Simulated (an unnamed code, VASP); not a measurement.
Two plane-wave programs on Cu25W

```
W Cu
1.0
     0.00000    5.34547    5.34547
     5.34547    0.00000    5.34547
     5.34547    5.34547    0.00000
W Cu
1 25
Direct
  0.00000 0.00000 0.33333
  0.00000 0.00000 0.83333
  0.00086 0.32602 0.99362
  0.00086 0.32602 0.34617
  0.01033 0.35477 0.65078
  0.98967 0.64523 0.01588
  0.99914 0.67398 0.32050
  0.99914 0.67398 0.67305
  0.32602 0.00086 0.99362
  0.32602 0.00086 0.34617
  0.35477 0.01033 0.65078
  0.33275 0.33275 0.00058
  0.33940 0.33940 0.32284
  0.33940 0.33940 0.66503
  0.32275 0.67725 0.99359
  0.33278 0.66722 0.33333
  0.32275 0.67725 0.67307
  0.64523 0.98967 0.01588
  0.67398 0.99914 0.32050
  0.67398 0.99914 0.67305
  0.67725 0.32275 0.99359
  0.66722 0.33278 0.33333
  0.67725 0.32275 0.67307
  0.66060 0.66060 0.00164
  0.66060 0.66060 0.34383
  0.66725 0.66725 0.66608
```

Alike in both runs: functional PBEsol; k mesh 4 × 4 × 4; occupations methfessel-paxton of order 1, width 0.1 eV; no spin polarisation.

The unnamed code relaxed the structure, and its values are those at the end. VASP's run is a single point on that final structure, the one shown.

|  | VASP | unnamed code |
| --- | --- | --- |
| version | VASP 6.6.1 | unnamed code |
| potentials or method | VASP PAW PBE potentials, release 64 (W_sv, Cu) | scalar-relativistic, plane waves, PAW |
| plane-wave cutoff (eV) | 520 | 420 |
| valence electrons in the cell | 289 | 489 |

```tsv
	VASP	unnamed code	unnamed code less VASP
gap on the k mesh at the Fermi level (eV)	none	none	-
rms of the force components (eV/Å)	0.013	0.009	-0.0040
```

VASP's potentials were made for PBE, not for PBEsol. A gap of «none» marks a metal or a gap that the smearing closes. VASP's potentials hold 289 valence electrons a cell and the unnamed code's 489, so a difference there can come from the potentials and not from the codes.

Neither program's run includes spin-orbit coupling.

Time and hardware:

|  | unnamed code | VASP |
| --- | --- | --- |
| wall time | 27 s | not given |
| run on | 8 threads | 1 core |
| processor | AMD EPYC 9R45 (Zen 5) | virtual AMD Turin |
| launch command | `dft run input.yaml --threads 8 --pin off --max-ram 24576MiB --backend cpu --events-out ev --progress --plain --runs-dir out` | `mpirun -np 1 vasp_std > vasp.out` |

Each run was timed once on a host shared with other jobs, which can slow it. The unnamed code's time covers its whole relaxation, of 4 steps. The unnamed code was a development build. These times show the scale of the cost.
